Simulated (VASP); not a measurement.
# SiO2 (Fddd) in VASP: further runs, part 2 of 3

VASP 6.6.1. Earlier steps stand in the parts before.

**3. Single point, PBE**

This run uses another cell than the first one, of 12.56 Å³/atom.

File INCAR:

```
PREC = Accurate ; ENCUT = 520
EDIFF = 1E-6 ; ISMEAR = 0
SIGMA = 0.02 ; LREAL = False
LASPH = True ; NELM = 100
ALGO = Normal ; ISIF = 2
LWAVE = False ; LCHARG = True
GGA = PE ; LELF = True
LVHAR = True ; NBANDS = 44
```

File KPOINTS:

```
regular mesh
0
Gamma
  6 6 6
```

File POSCAR:

```
SiO2
1.0
    0.0000000000      4.5504880954      7.2675998802
    2.2784212268      0.0000000000      7.2675998802
    2.2784212268      4.5504880954      0.0000000000
Si O
4 8
Direct
    0.5613490632      0.5613490632      0.9386509368
    0.3113490632      0.3113490632      0.6886509368
    0.6886509368      0.6886509368      0.3113490632
    0.9386509368      0.9386509368      0.5613490632
    0.6250000000      0.1250000000      0.6250000000
    0.6250000000      0.6250000000      0.1250000000
    0.6250000000      0.6250000000      0.6250000000
    0.1250000000      0.6250000000      0.6250000000
    0.1726202285      0.8273797715      0.1726202285
    0.8273797715      0.1726202285      0.8273797715
    0.4226202285      0.0773797715      0.4226202285
    0.0773797715      0.4226202285      0.0773797715
```

Potentials or basis: VASP PAW PBE potentials, release 64 (Si, O).

On the command line:

```
$ cat potpaw_PBE.64/Si/POTCAR potpaw_PBE.64/O/POTCAR > POTCAR
$ mpirun -np 1 vasp_std > vasp.out
```

OUTCAR:

```text
PREC = Accurate
   ENCUT = 520
   EDIFF = 1E-6
   ISMEAR = 0
   LREAL = False
   LASPH = True
   NELM = 100
   ISIF = 2
   GGA = PE

 ion  position               nearest neighbor table
   1  0.561  0.561  0.939-   6 1.57   7 1.57   9 1.61  10 1.61   4 2.89   4 2.89   3 3.15   3 3.15

   2  0.311  0.311  0.689-   5 1.57   8 1.57  11 1.61  12 1.61   3 2.89   3 2.89   4 3.15   4 3.15

   3  0.689  0.689  0.311-   6 1.57   7 1.57  11 1.61  12 1.61   2 2.89   2 2.89   1 3.15   1 3.15

   4  0.939  0.939  0.561-   5 1.57   8 1.57  10 1.61   9 1.61   1 2.89   1 2.89   2 3.15   2 3.15

   5  0.625  0.125  0.625-   2 1.57   4 1.57
   6  0.625  0.625  0.125-   1 1.57   3 1.57
   7  0.625  0.625  0.625-   1 1.57   3 1.57
   8  0.125  0.625  0.625-   2 1.57   4 1.57
   9  0.173  0.827  0.173-   1 1.61   4 1.61
  10  0.827  0.173  0.827-   4 1.61   1 1.61
  11  0.423  0.077  0.423-   2 1.61   3 1.61
  12  0.077  0.423  0.077-   2 1.61   3 1.61

  LATTYP: Found a face centered orthorhombic cell.
[... 219 lines left out ...]
      5     -16.3136      2.00000
      6     -16.2883      2.00000
[... 1117 lines left out ...]
     43      13.9459      0.00000
     44      14.1259      0.00000

 [... further k-points ...]

------------------------ aborting loop because EDIFF is reached ----------------------------------------

  FORCE on cell =-STRESS in cart. coord.  units (eV):
  Direction    XX          YY          ZZ          XY          YZ          ZX
  --------------------------------------------------------------------------------------
  -------------------------------------------------------------------------------------
  Total       14.4192908     14.1498119     14.3730991      0.0000000      0.0000000      0.0000000
  in kB      153.2997610    150.4347764    152.8086701      0.0000000      0.0000000      0.0000000
  external PRESSURE =     152.1810692 kB  Pullay stress =       0.0000000 kB

 VOLUME and BASIS-vectors are now :
 -----------------------------------------------------------------------------
  energy-cutoff  :      520.00
  volume of cell :      150.70
      direct lattice vectors                 reciprocal lattice vectors
     0.000000000  4.550488095  7.267599880    -0.219450203  0.109878323  0.068798504
     2.278421227  0.000000000  7.267599880     0.219450203 -0.109878323  0.068798504
     2.278421227  4.550488095  0.000000000     0.219450203  0.109878323 -0.068798504

 POSITION                                       TOTAL-FORCE (eV/Angst)
 -----------------------------------------------------------------------------------
      3.41763      6.82573      8.15932         0.000000     -0.000000      0.049681
      2.27842      4.55049      4.52552        -0.000000      0.000000      0.049681
      2.27842      4.55049     10.00968        -0.000000      0.000000     -0.049681
      3.41763      6.82573     13.64348         0.000000     -0.000000     -0.049681
      1.70882      5.68811      5.45070        -0.000000      0.000000      0.000000
      1.70882      3.41287      9.08450         0.000000      0.000000      0.000000
      2.84803      5.68811      9.08450         0.000000      0.000000      0.000000
      2.84803      3.41287      5.45070        -0.000000      0.000000      0.000000
      2.27842      1.57101      7.26760        -0.000000     -0.006441      0.000000
      2.27842      7.52996      7.26760        -0.000000      0.006441      0.000000
      1.13921      3.84626      3.63380        -0.000000     -0.006441      0.000000
      1.13921      0.70423      3.63380        -0.000000      0.006441      0.000000
 -----------------------------------------------------------------------------------
    total drift:                               -0.000000     -0.000000      0.000000

  FREE ENERGIE OF THE ION-ELECTRON SYSTEM (eV)
  ---------------------------------------------------
  free  energy   TOTEN  =       -93.9552152313 eV

  energy  without entropy=      -93.9552152313  energy(sigma->0) =      -93.95521523
```

OSZICAR:

```text
N       E                     dE             d eps       ncg     rms          rms(c)
DAV:   1     0.388548992356E+03    0.38855E+03   -0.33865E+04  4056   0.135E+03
DAV:   2    -0.807081732360E+02   -0.46926E+03   -0.45526E+03  5080   0.318E+02
DAV:   3    -0.106947701202E+03   -0.26240E+02   -0.26123E+02  5088   0.792E+01
DAV:   4    -0.107255912667E+03   -0.30821E+00   -0.30778E+00  4944   0.952E+00
DAV:   5    -0.107260747504E+03   -0.48348E-02   -0.48315E-02  4968   0.116E+00    0.311E+01
DAV:   6    -0.939861384074E+02    0.13275E+02   -0.47910E+01  4644   0.328E+01    0.151E+01
DAV:   7    -0.939582193238E+02    0.27919E-01   -0.16489E+00  4704   0.549E+00    0.528E+00
DAV:   8    -0.939409745681E+02    0.17245E-01   -0.90125E-02  4936   0.182E+00    0.211E+00
DAV:   9    -0.939529196725E+02   -0.11945E-01   -0.45825E-02  4472   0.125E+00    0.370E-01
DAV:  10    -0.939544530051E+02   -0.15333E-02   -0.18785E-03  4848   0.248E-01    0.171E-01
DAV:  11    -0.939551572291E+02   -0.70422E-03   -0.54399E-04  4568   0.139E-01    0.355E-02
DAV:  12    -0.939552045576E+02   -0.47329E-04   -0.54994E-05  5196   0.598E-02    0.796E-03
DAV:  13    -0.939552127392E+02   -0.81816E-05   -0.99810E-06  4624   0.216E-02    0.817E-03
DAV:  14    -0.939552153015E+02   -0.25622E-05   -0.43149E-06  4292   0.119E-02    0.374E-03
DAV:  15    -0.939552152313E+02    0.70166E-07   -0.67324E-07  3304   0.721E-03
   1 F= -.93955215E+02 E0= -.93955215E+02  d E =-.990925E-39
```

It took 9.3 min on 1 thread of Intel Xeon 8259CL, shared host; peak memory 0.5 GiB.

What came out:

```
Free energy            : -93.9552 eV
Pressure               : 15.2 GPa
Largest force          : 0.050 eV/Å
Band gap on the k mesh : 5.94 eV
```

Forces on the atoms (eV/Å):
```
Si   0.000  0.000  0.050
Si   0.000  0.000  0.050
Si   0.000  0.000 -0.050
Si   0.000  0.000 -0.050
O    0.000  0.000  0.000
O    0.000  0.000  0.000
O    0.000  0.000  0.000
O    0.000  0.000  0.000
O    0.000 -0.006  0.000
O    0.000  0.006  0.000
O    0.000 -0.006  0.000
O    0.000  0.006  0.000
```

Caveat: the cell stands under pressure. A k mesh can miss the band edges.

**4. Single point, PBE**

This run uses another cell than the first one, of 12.56 Å³/atom.

File INCAR:

```
SYSTEM = SiO2
PREC = Accurate
ENCUT = 520
EDIFF = 1E-6
ISMEAR = 0
SIGMA = 0.02
LREAL = .FALSE.
LASPH = .TRUE.
NELM = 60
ALGO = Normal
ISIF = 2
LWAVE = .FALSE.
LCHARG = .TRUE.
GGA = PE
LELF = .TRUE.
LVHAR = .TRUE.
NBANDS = 44
```

File KPOINTS:

```
regular mesh
0
G
  6 6 6
  0 0 0
```

POSCAR is that of step 3.

On the command line:

```
$ cat potpaw_PBE.64/Si/POTCAR potpaw_PBE.64/O/POTCAR > POTCAR
$ mpirun -np 1 vasp_std > vasp.out
```

It took 9.5 min on 1 thread of Intel Xeon 8259CL, shared host; peak memory 0.5 GiB.

The run converged. Its results:

| Property | Result |
| --- | --- |
| Free energy | -93.9552 eV |
| Pressure | 15.2 GPa |
| Largest force | 0.050 eV/Å |
| Band gap on the k mesh | 5.94 eV |

Forces on the atoms (eV/Å):
```
Si   0.000  0.000  0.050
Si   0.000  0.000  0.050
Si   0.000  0.000 -0.050
Si   0.000  0.000 -0.050
O    0.000  0.000  0.000
O    0.000  0.000  0.000
O    0.000  0.000  0.000
O    0.000  0.000  0.000
O    0.000 -0.006  0.000
O    0.000  0.006  0.000
O    0.000 -0.006  0.000
O    0.000  0.006  0.000
```

Stress tensor (GPa, compression positive):
```
15.33  0.00  0.00
 0.00 15.04  0.00
 0.00  0.00 15.28
```

Levels at points of the mesh, in eV from the valence-band top:
| k point | band 29 | band 30 | band 31 | band 32 | band 33 | band 34 | band 35 | band 36 |
| --- | --- | --- | --- | --- | --- | --- | --- | --- |
| (0.00, 0.00, 0.00) | -0.57 | -0.44 | -0.11 | 0.00 | 5.94 | 8.43 | 8.73 | 8.77 |
| (0.50, 0.00, 0.00) | -0.69 | -0.60 | -0.37 | -0.25 | 8.51 | 9.06 | 9.65 | 9.93 |
| (0.50, 0.50, 0.00) | -0.76 | -0.76 | -0.12 | -0.12 | 7.13 | 7.13 | 9.02 | 9.02 |
| (0.50, 0.00, 0.50) | -1.08 | -1.08 | -0.41 | -0.41 | 7.90 | 7.90 | 9.63 | 9.63 |
| (0.00, 0.50, 0.50) | -1.04 | -1.04 | -0.26 | -0.26 | 8.35 | 8.35 | 9.08 | 9.08 |

Caveat: the cell stands under pressure.

**5. Single point, PBE**

This run uses another cell than the first one, of 14.40 Å³/atom.

File INCAR:

```
  PREC = Accurate
  ENCUT = 520
  EDIFF = 1E-7
  ISMEAR = 0
  SIGMA = 0.02
  LREAL = F
  LASPH = T
  NELM = 80
  ALGO = Normal
  ISIF = 2
  LWAVE = F
  LCHARG = F
  GGA = PE
  NBANDS = 44
```

File KPOINTS:

```
Automatic mesh
0
Gamma
  6 6 6
```

File POSCAR:

```
SiO2
1.0
    0.0000000000      4.8084189828      7.4795963922
    2.4017726877      0.0000000000      7.4795963922
    2.4017726877      4.8084189828      0.0000000000
Si O
4 8
Direct
    0.5634761090      0.5634761090      0.9365238910
    0.3134761090      0.3134761090      0.6865238910
    0.6865238910      0.6865238910      0.3134761090
    0.9365238910      0.9365238910      0.5634761090
    0.6250000000      0.1250000000      0.6250000000
    0.6250000000      0.6250000000      0.1250000000
    0.6250000000      0.6250000000      0.6250000000
    0.1250000000      0.6250000000      0.6250000000
    0.1892790621      0.8107209379      0.1892790621
    0.8107209379      0.1892790621      0.8107209379
    0.4392790621      0.0607209379      0.4392790621
    0.0607209379      0.4392790621      0.0607209379
```

On the command line:

```
$ cat potpaw_PBE.64/Si/POTCAR potpaw_PBE.64/O/POTCAR > POTCAR
$ mpirun -np 1 vasp_std > vasp.out
```

Wall time 4.7 min (1 thread of Intel Xeon 6975P-C (Granite Rapids), shared host); peak memory 0.54 GiB.

It converged, with:

| Property | Result |
| --- | --- |
| Free energy | -94.7371 eV |
| Pressure | -2.9 GPa |
| Largest force | 0.033 eV/Å |
| Band gap on the k mesh | 5.42 eV |

Forces on the atoms (eV/Å):
```
Si   0.000  0.000  0.033
Si   0.000  0.000  0.033
Si   0.000  0.000 -0.033
Si   0.000  0.000 -0.033
O    0.000  0.000  0.000
O    0.000  0.000  0.000
O    0.000  0.000  0.000
O    0.000  0.000  0.000
O    0.000  0.001  0.000
O    0.000 -0.001  0.000
O    0.000  0.001  0.000
O    0.000 -0.001  0.000
```

Stress tensor (GPa, compression positive):
```
-2.85  0.00  0.00
 0.00 -3.06  0.00
 0.00  0.00 -2.93
```

Levels at points of the mesh, in eV from the valence-band top:
```
           k point  band 29  band 30  band 31  band 32  band 33  band 34  band 35  band 36
(0.00, 0.00, 0.00)    -0.66    -0.43    -0.07     0.00     5.42     8.00     8.18     8.26
(0.50, 0.00, 0.00)    -0.61    -0.57    -0.33    -0.27     7.67     8.34     8.44     9.21
(0.50, 0.50, 0.00)    -0.61    -0.61    -0.17    -0.17     6.55     6.55     8.56     8.56
(0.50, 0.00, 0.50)    -0.82    -0.82    -0.24    -0.24     7.55     7.55     9.33     9.33
(0.00, 0.50, 0.50)    -0.87    -0.87    -0.12    -0.12     7.74     7.74     8.80     8.80
```

(Part 2 of 3 ends here.)
